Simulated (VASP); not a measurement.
# GaSb (Immm) in VASP: a series of runs

The runs below take GaSb through single point, with LDA.

Program: VASP 6.6.1. These are calculated values, not measurements. Logs are shortened: lines on timing, memory, paths and dates and some standing lists are left out, and cuts for length are marked.

## (1) The cell of the first run

The structure is orthorhombic, space group Immm (No. 71). The conventional cell has a = 3.042 Å, b = 4.435 Å, c = 6.449 Å, α = 90.00°, β = 90.00°, γ = 90.00°. Within 3.5 Å of Ga (site symmetry mmm) lie 6 Sb at 2.69 to 3.22 Å and 2 Ga at 3.04 Å. Sb (site symmetry mmm) has 6 Ga at 2.69 to 3.22 Å and 2 Sb at 3.04 Å within 3.5 Å.

## (2) Single point, LDA

INCAR reads:

```
SYSTEM = GaSb
PREC     = Accurate       ! precision mode
ENCUT    = 520            ! plane-wave cutoff, eV
EDIFF    = 1E-7           ! SCF threshold, eV
ISMEAR   = 0              ! smearing method
SIGMA    = 0.15           ! smearing width, eV
LREAL    = .FALSE.        ! projectors in reciprocal space
LASPH    = .TRUE.         ! aspherical terms in the spheres
NELM     = 60             ! most SCF steps
ALGO     = Normal         ! electronic algorithm
ISIF     = 2              ! what is computed and relaxed
LWAVE    = .FALSE.        ! write WAVECAR
LCHARG   = .FALSE.        ! write CHGCAR
GGA      = CA             ! functional
NBANDS   = 16             ! bands
```

KPOINTS reads:

```
Automatic mesh
0
G
  16 16 16
  0 0 0
```

POSCAR reads:

```
GaSb
1.0
   -1.5207595973      2.2174037551      3.2247492426
    1.5207595973     -2.2174037551      3.2247492426
    1.5207595973      2.2174037551     -3.2247492426
Ga Sb
1 1
Direct
    0.0000000000      0.0000000000      0.0000000000
    0.5000000000      0.5000000000      0.0000000000
```

Potentials or basis: VASP PAW LDA potentials, release 64 (Ga_d, Sb).

Run with:

```bash
> cat potpaw_LDA.64/Ga_d/POTCAR potpaw_LDA.64/Sb/POTCAR > POTCAR
> mpirun -np 1 vasp_std > vasp.out
```

OUTCAR:

```text
SYSTEM = GaSb
   PREC = Accurate
   ENCUT = 520
   EDIFF = 1E-7
   ISMEAR = 0
   LREAL = .FALSE.
   LASPH = .TRUE.
   NELM = 60
   ISIF = 2
   GGA = CA

 ion  position               nearest neighbor table
   1  0.000  0.000  0.000-   2 2.69   2 2.69   2 2.69   2 2.69   2 3.22   2 3.22
   2  0.500  0.500  0.000-   1 2.69   1 2.69   1 2.69   1 2.69   1 3.22   1 3.22

  LATTYP: Found a body centered orthorhombic cell.
 ALAT       =     3.0415191946
 B/A-ratio  =     1.4580896014
 C/A-ratio  =     2.1204858732

  Lattice vectors:

 A1 = (  -1.5207595973,   2.2174037551,   3.2247492426)
 A2 = (   1.5207595973,  -2.2174037551,   3.2247492426)
 A3 = (   1.5207595973,   2.2174037551,  -3.2247492426)

Analysis of symmetry for initial positions (statically):
=====================================================================
 Subroutine PRICEL returns:
 Original cell was already a primitive cell.

 Routine SETGRP: Setting up the symmetry group for a
 body centered orthorhombic supercell.

 Subroutine GETGRP returns: Found  8 space group operations
 (whereof  8 operations were pure point group operations)
 out of a pool of  8 trial point group operations.

The static configuration has the point symmetry D_2h.

Analysis of symmetry for dynamics (positions and initial velocities):
=====================================================================
 Subroutine PRICEL returns:
 Original cell was already a primitive cell.

 Routine SETGRP: Setting up the symmetry group for a
 body centered orthorhombic supercell.

 Subroutine GETGRP returns: Found  8 space group operations
 (whereof  8 operations were pure point group operations)
 out of a pool of  8 trial point group operations.

The dynamic configuration has the point symmetry D_2h.

 Subroutine INISYM returns: Found  8 space group operations
 (whereof  8 operations are pure point group operations),
 and found     1 'primitive' translations

----------------------------------------------------------------------------------------

                                     Primitive cell

  volume of cell :      43.4972

  direct lattice vectors                    reciprocal lattice vectors
    -1.520759597  2.217403755  3.224749243     0.000000000  0.225488930  0.155050816
     1.520759597 -2.217403755  3.224749243     0.328783064  0.000000000  0.155050816
     1.520759597  2.217403755 -3.224749243     0.328783064  0.225488930  0.000000000

  length of vectors
     4.198642262  4.198642262  4.198642262     0.273653089  0.363509365  0.398677264

  position of ions in fractional coordinates (direct lattice)
     0.000000000  0.000000000  0.000000000
     0.500000000  0.500000000  0.000000000

  ion indices of the primitive-cell ions
   primitive index   ion index
                 1           1
                 2           2

----------------------------------------------------------------------------------------

 KPOINTS: Automatic mesh

Automatic generation of k-mesh.
 Grid dimensions read from file:
 generate k-points for:   16   16   16

 Generating k-lattice:

  Cartesian coordinates                     Fractional coordinates (reciprocal lattice)
     0.000000000  0.014093058  0.009690676     0.062500000  0.000000000  0.000000000
     0.020548941  0.000000000  0.009690676     0.000000000  0.062500000  0.000000000
     0.020548941  0.014093058  0.000000000     0.000000000  0.000000000  0.062500000

  Length of vectors
     0.017103318  0.022719335  0.024917329

  Shift w.r.t. Gamma in fractional coordinates (k-lattice)
     0.000000000  0.000000000  0.000000000

 Subroutine IBZKPT returns following result:
 ===========================================

 Found    621 irreducible k-points:

 Following reciprocal coordinates:
            Coordinates               Weight
  0.000000  0.000000  0.000000      1.000000
  0.062500 -0.000000  0.000000      4.000000
  0.125000 -0.000000  0.000000      4.000000
  0.187500 -0.000000  0.000000      4.000000
  0.250000 -0.000000  0.000000      4.000000
  0.312500  0.000000  0.000000      4.000000
[... 16 lines left out ...]
 -0.187500  0.062500 -0.000000      8.000000
 -0.125000  0.062500 -0.000000      8.000000
 [... further k-points ...]
   k-points           NKPTS =    621   k-points in BZ     NKDIM =    621   number of bands    NBANDS=     16
   number of dos      NEDOS =    301   number of ions     NIONS =      2
   total plane-waves  NPLWV =  32768
   dimension x,y,z NGX =    32 NGY =   32 NGZ =   32
   dimension x,y,z NGXF=    64 NGYF=   64 NGZF=   64
   ions per type =               1   1
   NGX,Y,Z   is equivalent  to a cutoff of  12.67, 12.67, 12.67 a.u.
   NGXF,Y,Z  is equivalent  to a cutoff of  25.34, 25.34, 25.34 a.u.
 SYSTEM =  GaSb
   PREC   = accura    normal or accurate (medium, high low for compatibility)
   ISTART =      0    job   : 0-new  1-cont  2-samecut
   ICHARG =      2    charge: 1-file 2-atom 10-const
   ISPIN  =      1    spin polarized calculation?
   LNONCOLLINEAR =      F non collinear calculations
   LSORBIT =      F    spin-orbit coupling
   LASPH  =      T    aspherical Exc in radial PAW
   ENCUT  =  520.0 eV  38.22 Ry    6.18 a.u.   7.81  7.81  7.81*2*pi/ulx,y,z
   NELM   =     60;   NELMIN=  2; NELMDL= -5     # of ELM steps
   EDIFF  = 0.1E-06   stopping-criterion for ELM
   LREAL  =      F    real-space projection
   EDIFFG = 0.1E-05   stopping-criterion for IOM
   NSW    =      0    number of steps for IOM
   IBRION =     -1    ionic relax: 0-MD 1-quasi-New 2-CG
   NFREE  =      0    steps in history (QN), initial steepest desc. (CG)
   ISIF   =      2    stress and relaxation
   ISYM   =      2    0-nonsym 1-usesym 2-fastsym
   POTIM  = 0.5000    time-step for ionic-motion
   TEBEG  =    0.0;   TEEND  =   0.0 temperature during run
   PSTRESS=    0.0 pullay stress
   NELECT =      18.0000    total number of electrons
   NUPDOWN=      -1.0000    fix difference up-down
   EMIN   =  10.00;   EMAX   =-10.00  energy-range for DOS
   EFERMI =   0.00;   METHOD = LEGACY
   ISMEAR =     0;   SIGMA  =   0.15  broadening in eV -4-tet -1-fermi 0-gaus
   EFERMI_NEDOS =   21; number of points for ismear=-14 and -15
   IALGO  =     38    algorithm
   IMIX   =      4    mixing-type and parameters
     AMIX     =   0.40;   BMIX     =  1.00
     AMIX_MAG =   1.60;   BMIX_MAG =  1.00
  volume/ion in A,a.u.               =      21.75       146.77
  Fermi-wavevector in a.u.,A,eV,Ry     =   1.219959  2.305388 20.249551  1.488300
  Thomas-Fermi vector in A             =   2.355193
   LORBIT       =      0    0 simple, 1 ext, 2 COOP (PROOUT), +10 PAW based schemes
   GGA     = CA    functional components
   LHFCALC =     F    Hartree Fock is set to
   AEXX    =    0.0000 exact exchange contribution
   IVDW    =     0    specifies the selected vdW correction
   LEPSILON=     F    determine dielectric tensor
   LRPA    =     F    only Hartree local field effects (RPA)
 non-spin polarized calculation
 Gauss-broadening in eV      SIGMA  =   0.15
  energy-cutoff  :      520.00
  volume of cell :       43.50
 maximum number of plane-waves:      1190
   NGX = 15   NGY = 15   NGZ = 15

 number of electron      18.0000005 magnetization

 Free energy of the ion-electron system (eV)
  ---------------------------------------------------
  ext. energy  EPLUGINS =         0.00000000
  ---------------------------------------------------
  free energy    TOTEN  =        -7.76312329 eV

  energy without entropy =       -7.75262613  energy(sigma->0) =       -7.75787471

 E-fermi :   7.6594     XC(G=0): -10.8745

 val. band max:        7.6533799334   @ k =  -0.1875   0.3125   0.1875
 cond. band min:       7.6599499366   @ k =   0.2500   0.3750   0.0000
 fundamental gap:      0.0065700032
 Fermi energy:         7.6594462487

 k-point     1 :       0.0000    0.0000    0.0000
  band No.  band energies     occupation
      1      -7.7266      2.00000
      2      -7.6817      2.00000
      3      -7.6139      2.00000
      4      -7.6037      2.00000
      5      -7.5372      2.00000
      6      -5.3900      2.00000
[... 8 lines left out ...]
     15      17.6368      0.00000
     16      18.4962      0.00000

 k-point     2 :       0.0625   -0.0000    0.0000
  band No.  band energies     occupation
      1      -7.7253      2.00000
      2      -7.6807      2.00000
      3      -7.6146      2.00000
      4      -7.6036      2.00000
      5      -7.5371      2.00000
      6      -5.3536      2.00000
[... 8 lines left out ...]
     15      17.4003      0.00000
     16      18.3843      0.00000

 k-point     3 :       0.1250   -0.0000    0.0000
  band No.  band energies     occupation
      1      -7.7222      2.00000
      2      -7.6775      2.00000
      3      -7.6166      2.00000
      4      -7.6033      2.00000
      5      -7.5368      2.00000
      6      -5.2443      2.00000
[... 8 lines left out ...]
     15      16.8749      0.00000
     16      18.0935      0.00000

 k-point     4 :       0.1875   -0.0000    0.0000
  band No.  band energies     occupation
      1      -7.7190      2.00000
      2      -7.6720      2.00000
      3      -7.6195      2.00000
      4      -7.6029      2.00000
      5      -7.5362      2.00000
      6      -5.0631      2.00000
[... 8 lines left out ...]
     15      16.3929      0.00000
     16      17.7200      0.00000
[... 324 lines left out ...]
 k-point    22 :      -0.2500    0.0625   -0.0000
  band No.  band energies     occupation
      1      -7.7103      2.00000
      2      -7.6586      2.00000
      3      -7.6295      2.00000
      4      -7.6028      2.00000
      5      -7.5390      2.00000
      6      -4.8232      2.00000
[... 8 lines left out ...]
     15      17.2116      0.00000
     16      17.9477      0.00000

 k-point    23 :      -0.1875    0.0625   -0.0000
  band No.  band energies     occupation
      1      -7.7130      2.00000
      2      -7.6653      2.00000
      3      -7.6257      2.00000
      4      -7.6032      2.00000
      5      -7.5396      2.00000
      6      -5.0550      2.00000
[... 8 lines left out ...]
     15      17.1953      0.00000
     16      17.8359      0.00000

 k-point    24 :      -0.1250    0.0625   -0.0000
  band No.  band energies     occupation
      1      -7.7169      2.00000
      2      -7.6707      2.00000
      3      -7.6225      2.00000
      4      -7.6033      2.00000
      5      -7.5400      2.00000
      6      -5.2157      2.00000
[... 8 lines left out ...]
     15      17.2182      0.00000
     16      17.5136      0.00000

 [... further k-points ...]

------------------------ aborting loop because EDIFF is reached ----------------------------------------

  FORCE on cell =-STRESS in cart. coord.  units (eV):
  Direction    XX          YY          ZZ          XY          YZ          ZX
  --------------------------------------------------------------------------------------
  -------------------------------------------------------------------------------------
  Total        4.7673374      5.2147980     -2.5977208      0.0000000      0.0000000      0.0000000
  in kB      175.6002733    192.0820515    -95.6845382      0.0000000      0.0000000      0.0000000
  external PRESSURE =      90.6659289 kB  Pullay stress =       0.0000000 kB

 VOLUME and BASIS-vectors are now :
 -----------------------------------------------------------------------------
  energy-cutoff  :      520.00
  volume of cell :       43.50
      direct lattice vectors                 reciprocal lattice vectors
    -1.520759597  2.217403755  3.224749243     0.000000000  0.225488930  0.155050816
     1.520759597 -2.217403755  3.224749243     0.328783064  0.000000000  0.155050816
     1.520759597  2.217403755 -3.224749243     0.328783064  0.225488930  0.000000000

 POSITION                                       TOTAL-FORCE (eV/Angst)
 -----------------------------------------------------------------------------------
      0.00000      0.00000      0.00000        -0.000000     -0.000000     -0.000000
      0.00000      0.00000      3.22475         0.000000      0.000000      0.000000
 -----------------------------------------------------------------------------------
    total drift:                                0.000000      0.000000      0.000000

  FREE ENERGIE OF THE ION-ELECTRON SYSTEM (eV)
  ---------------------------------------------------
  free  energy   TOTEN  =        -7.7631232940 eV

  energy  without entropy=       -7.7526261257  energy(sigma->0) =       -7.75787471
```

Run time: 5.5 min. Hardware: 1 thread of AMD EPYC 7R43 (Zen 3), shared host; peak memory 0.49 GiB.

Results:

```
Free energy            : -7.7631 eV
Pressure               : 9.1 GPa
Band gap on the k mesh : zero (bands 9 and 10 overlap by 5.95 eV)
```

Stress tensor (GPa, compression positive):
```
17.56  0.00  0.00
 0.00 19.21  0.00
 0.00  0.00 -9.57
```

Caveat: the cell differs from its parent crystal (strain +e along x and -e along y +0.0400, strain +e along z and -e/2 along x and y +0.1500); the stress differs along the axes, from -10 to 19 GPa; spin-orbit coupling is left out, which moves the levels of the heavy elements.

## (3) Single point, LDA

INCAR reads:

```
SYSTEM = GaSb
PREC = Accurate
ENCUT = 520
EDIFF = 1E-7
ISMEAR = 0
SIGMA = 0.15
LREAL = .False.
LASPH = .True.
NELM = 80
ALGO = Normal
ISIF = 2
LWAVE = .False.
LCHARG = .False.
NBANDS = 16
```

KPOINTS reads:

```
regular mesh
0
Gamma
  16 16 16
  0 0 0
```

POSCAR reads:

```
GaSb
1.0
   -1.7256287658      2.6433457193      2.3835103098
    1.7256287658     -2.6433457193      2.3835103098
    1.7256287658      2.6433457193     -2.3835103098
Ga Sb
1 1
Direct
    0.0000000000      0.0000000000      0.0000000000
    0.5000000000      0.5000000000      0.0000000000
```

Potentials or basis: VASP PAW LDA potentials, release 64 (Ga_d, Sb).

Run with:

```bash
> cat potpaw_LDA.64/Ga_d/POTCAR potpaw_LDA.64/Sb/POTCAR > POTCAR
> mpirun -np 1 vasp_std > vasp.out
```

Wall time 5.6 min (1 thread of AMD EPYC 7R43 (Zen 3), shared host); peak memory 0.48 GiB.

Results (log left out):

```
Free energy            : -7.3908 eV
Pressure               : 11.7 GPa
Band gap on the k mesh : zero (bands 9 and 10 overlap by 5.91 eV)
```

Stress tensor (GPa, compression positive):
```
-5.46  0.00  0.00
 0.00 -6.21  0.00
 0.00  0.00 46.66
```

Levels at points of the mesh, in eV from the Fermi level:
| k point | band 5 | band 6 | band 7 | band 8 | band 9 | band 10 | band 11 | band 12 | band 13 | band 14 |
| --- | --- | --- | --- | --- | --- | --- | --- | --- | --- | --- |
| (0.00, 0.00, 0.00) | -15.36 | -12.79 | -2.80 | -0.72 | -0.14 | 3.13 | 4.19 | 4.81 | 5.87 | 8.39 |
| (0.50, 0.00, 0.00) | -15.35 | -10.79 | -8.76 | 0.42 | 1.84 | 2.28 | 4.09 | 4.83 | 4.94 | 7.07 |
| (0.00, 0.50, 0.00) | -15.34 | -9.45 | -7.45 | -2.25 | -0.93 | -0.82 | 0.37 | 5.98 | 6.20 | 11.86 |
| (0.50, 0.50, 0.00) | -15.33 | -9.89 | -5.75 | -3.45 | -1.85 | -0.50 | 2.59 | 3.73 | 6.43 | 7.96 |
| (0.50, 0.50, 0.50) | -15.35 | -9.21 | -5.60 | -5.41 | -5.07 | -0.17 | 4.24 | 9.44 | 10.51 | 11.83 |

Caveat: the cell differs from its parent crystal (strain +e along x and -e along y +0.0200, strain +e along z and -e/2 along x and y -0.1500); the stress differs along the axes, from -6 to 47 GPa; spin-orbit coupling is left out, which moves the levels of the heavy elements.
